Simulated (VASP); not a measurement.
# Tb4WO (P-6m2) in VASP: a series of runs

The runs below take Tb4WO through single point, with PBE.

All numbers are computed with VASP 6.6.1; they aren't measurements. Logs are shortened: lines on timing, memory, paths and dates and some standing lists are left out, and cuts for length are marked.

## Step 1: The cell of the first run

It takes space group P-6m2 (No. 187, hexagonal). The conventional cell has a = 4.410 Å, b = 4.410 Å, c = 9.171 Å, α = 90.00°, β = 90.00°, γ = 120.00°. Within 4.0 Å of Tb (site symmetry 3m) lie 5 Tb at 2.99 to 3.93 Å and 3 O at 3.01 Å and 3 W at 3.01 Å. Tb (site symmetry -6m2) has 3 Tb at 2.55 Å within 3.4 Å. Tb (site symmetry -6m2) has 5 Tb at 2.55 to 2.99 Å within 3.4 Å. Within 3.4 Å of W (site symmetry -6m2) lie 3 O at 2.55 Å and 6 Tb at 3.01 Å. Within 3.4 Å of O (site symmetry -6m2) lie 3 W at 2.55 Å and 6 Tb at 3.01 Å.

The cell was built from a structure type or drawn by symmetry, and may not be a known phase.

## Step 2: Single point, PBE

INCAR

```
PREC = Accurate
ENCUT = 600
EDIFF = 1E-6
ISMEAR = 0
SIGMA = 0.2
LREAL = F
LASPH = T
NELM = 200
ALGO = Normal
ISIF = 2
LWAVE = F
LCHARG = F
GGA = PE
NBANDS = 37
GGA_COMPAT = F
LMAXMIX = 6
```

KPOINTS

```
Automatic mesh
0
Gamma
  4 4 3
```

POSCAR

```
Tb4WO
1.0
    4.4096991727      0.0000000000      0.0000000000
   -2.2048495863      3.8189115066      0.0000000000
    0.0000000000      0.0000000000      9.1706187540
Tb W O
4 1 1
Direct
    0.3333333333      0.6666666667      0.3258008729
    0.3333333333      0.6666666667      0.6741991271
    0.6666666667      0.3333333333      0.0000000000
    0.3333333333      0.6666666667      0.0000000000
    0.6666666667      0.3333333333      0.5000000000
    0.0000000000      0.0000000000      0.5000000000
```

Potentials or basis: VASP PAW PBE potentials, release 64 (Tb_3, W_sv, O), 4f in core.

Run with:

```sh
$ cat potpaw_PBE.64/Tb_3/POTCAR potpaw_PBE.64/W_sv/POTCAR potpaw_PBE.64/O/POTCAR > POTCAR
$ mpirun -np 1 vasp_std > vasp.out
```

OUTCAR:

```text
PREC = Accurate
   ENCUT = 600
   EDIFF = 1E-6
   ISMEAR = 0
   LREAL = F
   LASPH = T
   NELM = 200
   ISIF = 2
   GGA = PE

 ion  position               nearest neighbor table
   1  0.333  0.667  0.326-   4 2.99   5 3.01   5 3.01   5 3.01   2 3.20
   2  0.333  0.667  0.674-   4 2.99   5 3.01   5 3.01   5 3.01   1 3.20
   3  0.667  0.333  0.000-   4 2.55   4 2.55   4 2.55
   4  0.333  0.667  0.000-   3 2.55   3 2.55   3 2.55   1 2.99   2 2.99
   5  0.667  0.333  0.500-   6 2.55   6 2.55   6 2.55   2 3.01   1 3.01   2 3.01   1 3.01   1 3.01
                             2 3.01
   6  0.000  0.000  0.500-   5 2.55   5 2.55   5 2.55

  LATTYP: Found a hexagonal cell.
 ALAT       =     4.4096991727
 C/A-ratio  =     2.0796472491

  Lattice vectors:

 A1 = (   4.4096991727,   0.0000000000,   0.0000000000)
 A2 = (  -2.2048495863,   3.8189115066,   0.0000000000)
 A3 = (   0.0000000000,   0.0000000000,   9.1706187540)

Analysis of symmetry for initial positions (statically):
=====================================================================
 Subroutine PRICEL returns:
 Original cell was already a primitive cell.

 Routine SETGRP: Setting up the symmetry group for a
 hexagonal supercell.

 Subroutine GETGRP returns: Found 12 space group operations
 (whereof 12 operations were pure point group operations)
 out of a pool of 24 trial point group operations.

The static configuration has the point symmetry D_3h.

Analysis of symmetry for dynamics (positions and initial velocities):
=====================================================================
 Subroutine PRICEL returns:
 Original cell was already a primitive cell.

 Routine SETGRP: Setting up the symmetry group for a
 hexagonal supercell.

 Subroutine GETGRP returns: Found 12 space group operations
 (whereof 12 operations were pure point group operations)
 out of a pool of 24 trial point group operations.

The dynamic configuration has the point symmetry D_3h.

 Subroutine INISYM returns: Found 12 space group operations
 (whereof 12 operations are pure point group operations),
 and found     1 'primitive' translations

----------------------------------------------------------------------------------------

                                     Primitive cell

  volume of cell :     154.4355

  direct lattice vectors                    reciprocal lattice vectors
     4.409699173  0.000000000  0.000000000     0.226772839  0.130927360  0.000000000
    -2.204849586  3.818911507  0.000000000     0.000000000  0.261854719  0.000000000
     0.000000000  0.000000000  9.170618754     0.000000000  0.000000000  0.109043896

  length of vectors
     4.409699173  4.409699173  9.170618754     0.261854719  0.261854719  0.109043896

  position of ions in fractional coordinates (direct lattice)
     0.333333333  0.666666667  0.325800873
     0.333333333  0.666666667  0.674199127
     0.666666667  0.333333333  0.000000000
     0.333333333  0.666666667  0.000000000
     0.666666667  0.333333333  0.500000000
     0.000000000  0.000000000  0.500000000

  ion indices of the primitive-cell ions
   primitive index   ion index
                 1           1
                 2           2
                 3           3
                 4           4
                 5           5
                 6           6

----------------------------------------------------------------------------------------

 KPOINTS: Automatic mesh

Automatic generation of k-mesh.
 Grid dimensions read from file:
 generate k-points for:    4    4    3

 Generating k-lattice:

  Cartesian coordinates                     Fractional coordinates (reciprocal lattice)
     0.056693210  0.032731840  0.000000000     0.250000000  0.000000000  0.000000000
     0.000000000  0.065463680  0.000000000     0.000000000  0.250000000  0.000000000
     0.000000000  0.000000000  0.036347965     0.000000000  0.000000000  0.333333333

  Length of vectors
     0.065463680  0.065463680  0.036347965

  Shift w.r.t. Gamma in fractional coordinates (k-lattice)
     0.000000000  0.000000000  0.000000000

 Subroutine IBZKPT returns following result:
 ===========================================

 Found      8 irreducible k-points:

 Following reciprocal coordinates:
            Coordinates               Weight
  0.000000  0.000000  0.000000      1.000000
  0.250000  0.000000  0.000000      6.000000
  0.500000  0.000000  0.000000      3.000000
  0.250000  0.250000  0.000000      6.000000
  0.000000  0.000000  0.333333      2.000000
  0.250000  0.000000  0.333333     12.000000
  0.500000  0.000000  0.333333      6.000000
  0.250000  0.250000  0.333333     12.000000
   k-points           NKPTS =      8   k-points in BZ     NKDIM =      8   number of bands    NBANDS=     37
   number of dos      NEDOS =    301   number of ions     NIONS =      6
   total plane-waves  NPLWV = 103680
   dimension x,y,z NGX =    36 NGY =   36 NGZ =   80
   dimension x,y,z NGXF=    72 NGYF=   72 NGZF=  160
   ions per type =               4   1   1
   NGX,Y,Z   is equivalent  to a cutoff of  13.57, 13.57, 14.50 a.u.
   NGXF,Y,Z  is equivalent  to a cutoff of  27.14, 27.14, 29.00 a.u.
 SYSTEM =  unknown system
   PREC   = accura    normal or accurate (medium, high low for compatibility)
   ISTART =      0    job   : 0-new  1-cont  2-samecut
   ICHARG =      2    charge: 1-file 2-atom 10-const
   ISPIN  =      1    spin polarized calculation?
   LNONCOLLINEAR =      F non collinear calculations
   LSORBIT =      F    spin-orbit coupling
   LASPH  =      T    aspherical Exc in radial PAW
   ENCUT  =  600.0 eV  44.10 Ry    6.64 a.u.   8.81  8.81 18.32*2*pi/ulx,y,z
   NELM   =    200;   NELMIN=  2; NELMDL= -5     # of ELM steps
   EDIFF  = 0.1E-05   stopping-criterion for ELM
   LREAL  =      F    real-space projection
   EDIFFG = 0.1E-04   stopping-criterion for IOM
   NSW    =      0    number of steps for IOM
   IBRION =     -1    ionic relax: 0-MD 1-quasi-New 2-CG
   NFREE  =      0    steps in history (QN), initial steepest desc. (CG)
   ISIF   =      2    stress and relaxation
   ISYM   =      2    0-nonsym 1-usesym 2-fastsym
   POTIM  = 0.5000    time-step for ionic-motion
   TEBEG  =    0.0;   TEEND  =   0.0 temperature during run
   PSTRESS=    0.0 pullay stress
   NELECT =      56.0000    total number of electrons
   NUPDOWN=      -1.0000    fix difference up-down
   EMIN   =  10.00;   EMAX   =-10.00  energy-range for DOS
   EFERMI =   0.00;   METHOD = LEGACY
   ISMEAR =     0;   SIGMA  =   0.20  broadening in eV -4-tet -1-fermi 0-gaus
   EFERMI_NEDOS =   21; number of points for ismear=-14 and -15
   IALGO  =     38    algorithm
   IMIX   =      4    mixing-type and parameters
     AMIX     =   0.40;   BMIX     =  1.00
     AMIX_MAG =   1.60;   BMIX_MAG =  1.00
  volume/ion in A,a.u.               =      25.74       173.70
  Fermi-wavevector in a.u.,A,eV,Ry     =   1.167406  2.206077 18.542507  1.362836
  Thomas-Fermi vector in A             =   2.303906
   LORBIT       =      0    0 simple, 1 ext, 2 COOP (PROOUT), +10 PAW based schemes
   GGA     = PE    functional components
   LHFCALC =     F    Hartree Fock is set to
   AEXX    =    0.0000 exact exchange contribution
   IVDW    =     0    specifies the selected vdW correction
   LEPSILON=     F    determine dielectric tensor
   LRPA    =     F    only Hartree local field effects (RPA)
 non-spin polarized calculation
 Gauss-broadening in eV      SIGMA  =   0.20
  energy-cutoff  :      600.00
  volume of cell :      154.44
 maximum number of plane-waves:      5191
 NGX is ok and might be reduce to    36
   NGX = 17   NGY = 17   NGZ = 37

 number of electron      55.9999996 magnetization

 Free energy of the ion-electron system (eV)
  ---------------------------------------------------
  ext. energy  EPLUGINS =         0.00000000
  ---------------------------------------------------
  free energy    TOTEN  =       -29.33075835 eV

  energy without entropy =      -29.12243874  energy(sigma->0) =      -29.22659854

 E-fermi :   3.4523     XC(G=0): -10.0588

 val. band max:        3.4428290734   @ k =   0.5000   0.0000   0.3333
 cond. band min:       3.4529873917   @ k =   0.2500   0.2500   0.0000
 fundamental gap:      0.0101583183
 Fermi energy:         3.4523389408

 k-point     1 :       0.0000    0.0000    0.0000
  band No.  band energies     occupation
      1     -70.1406      2.00000
      2     -34.4191      2.00000
      3     -34.4191      2.00000
      4     -34.2210      2.00000
      5     -20.8678      2.00000
      6     -20.8678      2.00000
[... 29 lines left out ...]
     36       6.3799      0.00000
     37       6.4330      0.00000

 k-point     2 :       0.2500    0.0000    0.0000
  band No.  band energies     occupation
      1     -70.1406      2.00000
      2     -34.4230      2.00000
      3     -34.4204      2.00000
      4     -34.2218      2.00000
      5     -21.0162      2.00000
      6     -20.5641      2.00000
[... 29 lines left out ...]
     36       6.0821      0.00000
     37       6.5763      0.00000

 k-point     3 :       0.5000    0.0000    0.0000
  band No.  band energies     occupation
      1     -70.1405      2.00000
      2     -34.4270      2.00000
      3     -34.4217      2.00000
      4     -34.2225      2.00000
      5     -21.1480      2.00000
      6     -20.1738      2.00000
[... 29 lines left out ...]
     36       5.9644      0.00000
     37       6.6652      0.00000

 k-point     4 :       0.2500    0.2500    0.0000
  band No.  band energies     occupation
      1     -70.1405      2.00000
      2     -34.4263      2.00000
      3     -34.4224      2.00000
      4     -34.2225      2.00000
      5     -21.2400      2.00000
      6     -19.9194      2.00000
[... 29 lines left out ...]
     36       5.6477      0.00000
     37       5.8211      0.00000

 k-point     5 :       0.0000    0.0000    0.3333
  band No.  band energies     occupation
      1     -70.1407      2.00000
      2     -34.4191      2.00000
      3     -34.4191      2.00000
      4     -34.2210      2.00000
      5     -20.8678      2.00000
      6     -20.8678      2.00000
[... 29 lines left out ...]
     36       6.0788      0.00000
     37       6.6506      0.00000

 k-point     6 :       0.2500    0.0000    0.3333
  band No.  band energies     occupation
      1     -70.1406      2.00000
      2     -34.4230      2.00000
      3     -34.4204      2.00000
      4     -34.2218      2.00000
      5     -21.0162      2.00000
      6     -20.5640      2.00000
[... 29 lines left out ...]
     36       6.1577      0.00000
     37       6.5042      0.00000

 k-point     7 :       0.5000    0.0000    0.3333
  band No.  band energies     occupation
      1     -70.1405      2.00000
      2     -34.4270      2.00000
      3     -34.4217      2.00000
      4     -34.2225      2.00000
      5     -21.1480      2.00000
      6     -20.1736      2.00000
[... 29 lines left out ...]
     36       6.1667      0.00000
     37       6.4910      0.00000

 k-point     8 :       0.2500    0.2500    0.3333
  band No.  band energies     occupation
      1     -70.1405      2.00000
      2     -34.4263      2.00000
      3     -34.4224      2.00000
      4     -34.2225      2.00000
      5     -21.2400      2.00000
      6     -19.9191      2.00000
[... 29 lines left out ...]
     36       5.7642      0.00000
     37       5.9591      0.00000

------------------------ aborting loop because EDIFF is reached ----------------------------------------

  FORCE on cell =-STRESS in cart. coord.  units (eV):
  Direction    XX          YY          ZZ          XY          YZ          ZX
  --------------------------------------------------------------------------------------
  -------------------------------------------------------------------------------------
  Total        0.6108001      0.6108001      0.6461657      0.0000000      0.0000000      0.0000000
  in kB        6.3366901      6.3366901      6.7035880      0.0000000      0.0000000      0.0000000
  external PRESSURE =       6.4589894 kB  Pullay stress =       0.0000000 kB

 VOLUME and BASIS-vectors are now :
 -----------------------------------------------------------------------------
  energy-cutoff  :      600.00
  volume of cell :      154.44
      direct lattice vectors                 reciprocal lattice vectors
     4.409699173  0.000000000  0.000000000     0.226772839  0.130927360  0.000000000
    -2.204849586  3.818911507  0.000000000     0.000000000  0.261854719  0.000000000
     0.000000000  0.000000000  9.170618754     0.000000000  0.000000000  0.109043896

 POSITION                                       TOTAL-FORCE (eV/Angst)
 -----------------------------------------------------------------------------------
     -0.00000      2.54594      2.98780         0.000000      0.000000      0.012490
     -0.00000      2.54594      6.18282         0.000000     -0.000000     -0.012490
      2.20485      1.27297      0.00000         0.000000     -0.000000      0.000000
     -0.00000      2.54594      0.00000        -0.000000      0.000000      0.000000
      2.20485      1.27297      4.58531         0.000000     -0.000000      0.000000
      0.00000      0.00000      4.58531         0.000000     -0.000000      0.000000
 -----------------------------------------------------------------------------------
    total drift:                               -0.000000      0.000000      0.000000

  FREE ENERGIE OF THE ION-ELECTRON SYSTEM (eV)
  ---------------------------------------------------
  free  energy   TOTEN  =       -29.3307583468 eV

  energy  without entropy=      -29.1224387375  energy(sigma->0) =      -29.22659854
```

It took 75 s on 1 thread of Intel Xeon Platinum 8488C (Sapphire Rapids), shared host; peak memory 0.33 GiB.

Results:

- Free energy: -29.3308 eV
- Pressure: 0.6 GPa
- Largest force: 0.012 eV/Å
- Band gap on the k mesh: zero (bands 28 and 29 overlap by 0.33 eV)

Forces on the atoms (eV/Å):
```
Tb   0.000  0.000  0.012
Tb   0.000  0.000 -0.012
Tb   0.000  0.000  0.000
Tb   0.000  0.000  0.000
W    0.000  0.000  0.000
O    0.000  0.000  0.000
```

Caveat: the k points lie up to 0.41 Å⁻¹ apart; spin-orbit coupling is left out, which moves the levels of the heavy elements; the 4f electrons are frozen in the core, so they carry no moment and show no levels; the run has no spin polarisation.

## Step 3: Single point, PBE

This run uses another cell than the first one, of 35.43 Å³/atom.

INCAR

```
SYSTEM = Tb4WO
PREC = Accurate ; ENCUT = 600
EDIFF = 1E-6 ; ISMEAR = 0
SIGMA = 0.2 ; LREAL = .False.
LASPH = .True. ; NELM = 200
ALGO = Normal ; ISIF = 2
LWAVE = .False. ; LCHARG = .False.
GGA = PE ; NBANDS = 37
GGA_COMPAT = .False. ; LMAXMIX = 6
```

KPOINTS

```
regular mesh
0
Gamma
  4 4 3
  0 0 0
```

POSCAR

```
Tb4WO
1.0
    6.8349853514      0.0000000000      0.0000000000
   -3.4174926757      5.9192709488      0.0000000000
    0.0000000000      0.0000000000      5.2546114848
Tb W O
4 1 1
Direct
    0.8281347279      0.1718652721      0.5000000000
    0.8281347279      0.6562694558      0.5000000000
    0.3437305442      0.1718652721      0.5000000000
    0.3333333333      0.6666666667      0.0000000000
    0.3333333333      0.6666666667      0.5000000000
    0.0000000000      0.0000000000      0.5000000000
```

Potentials or basis: VASP PAW PBE potentials, release 64 (Tb_3, W_sv, O), 4f in core.

Run with:

```sh
$ cat potpaw_PBE.64/Tb_3/POTCAR potpaw_PBE.64/W_sv/POTCAR potpaw_PBE.64/O/POTCAR > POTCAR
$ mpirun -np 1 vasp_std > vasp.out
```

Run time: 96 s. Hardware: 1 thread of Intel Xeon Platinum 8488C (Sapphire Rapids), shared host; peak memory 0.37 GiB.

The run converged. Its results:

- Free energy: -36.1633 eV
- Pressure: 0.5 GPa
- Largest force: 0.270 eV/Å
- Band gap on the k mesh: zero (bands 28 and 29 overlap by 0.26 eV)

Forces on the atoms (eV/Å):
```
Tb  -0.234  0.135  0.000
Tb   0.000 -0.270  0.000
Tb   0.234  0.135  0.000
Tb   0.000  0.000  0.000
W    0.000  0.000  0.000
O    0.000  0.000  0.000
```

Stress tensor (GPa, compression positive):
```
0.61 0.00 0.00
0.00 0.61 0.00
0.00 0.00 0.34
```

Levels at points of the mesh, in eV from the Fermi level:
| k point | band 26 | band 27 | band 28 | band 29 | band 30 | band 31 |
| --- | --- | --- | --- | --- | --- | --- |
| (0.00, 0.00, 0.00) | -1.47 | -1.15 | 0.04 | 0.89 | 0.89 | 1.07 |
| (0.50, 0.00, 0.00) | -0.73 | -0.60 | -0.33 | -0.22 | 0.15 | 0.58 |

Caveat: the k points lie up to 0.40 Å⁻¹ apart; spin-orbit coupling is left out, which moves the levels of the heavy elements; the 4f electrons are frozen in the core, so they carry no moment and show no levels; the run has no spin polarisation.
